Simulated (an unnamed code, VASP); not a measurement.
## Al2Cu in VASP and in the unnamed code

```
CELL_PARAMETERS angstrom
-2.12301 2.12301 2.82403
2.12301 -2.12301 2.82403
2.01383 2.01383 -2.82403
ATOMIC_POSITIONS crystal
Al 0.75000 0.25000 0.50000
Al 0.25000 0.75000 0.50000
Cu 0.50000 0.50000 0.00000
```

Change from the starting cell: strain +e along x and -e along y -0.0267, strain +e along z and -e/2 along x and y -0.0233.

Alike in both runs: task single point; functional PBE; k mesh 14 × 14 × 14; occupations gaussian, width 0.15 eV; no spin polarisation.

|  | VASP | unnamed code |
| --- | --- | --- |
| version | VASP 6.6.1 | unnamed code |
| potentials or method | VASP PAW PBE potentials, release 64 (Al, Cu) | scalar-relativistic, plane waves, PAW |
| plane-wave cutoff (eV) | 520 | 520 |
| valence electrons in the cell | 17 | 25 |

|  | VASP | unnamed code | unnamed code less VASP |
| --- | --- | --- | --- |
| gap on the k mesh at the Fermi level (eV) | none | none | - |
| pressure (GPa) | 0.5 | 0.3 | -0.19 |
| traceless stress, the component that is largest in VASP (GPa) | 2.15 | 2.17 | +0.018 |

A gap of «none» marks a metal or a gap that the smearing closes. With one functional, cell and mesh, what is left measures potentials, basis and numerics. VASP's potentials hold 17 valence electrons a cell and the unnamed code's 25, so a difference there can come from the potentials and not from the codes.

Run times:

- unnamed code: 27 s of wall time on 2 threads of an Arm Neoverse N1, started by `dft run input.yaml --threads 2 --pin off --max-ram 4096MiB --backend cpu --events-out ev --progress --plain --runs-dir out`.

Each run was timed once on a host shared with other jobs, which can slow it. A time includes anything else that the run computed. The unnamed code was a development build. These times show the scale of the cost.
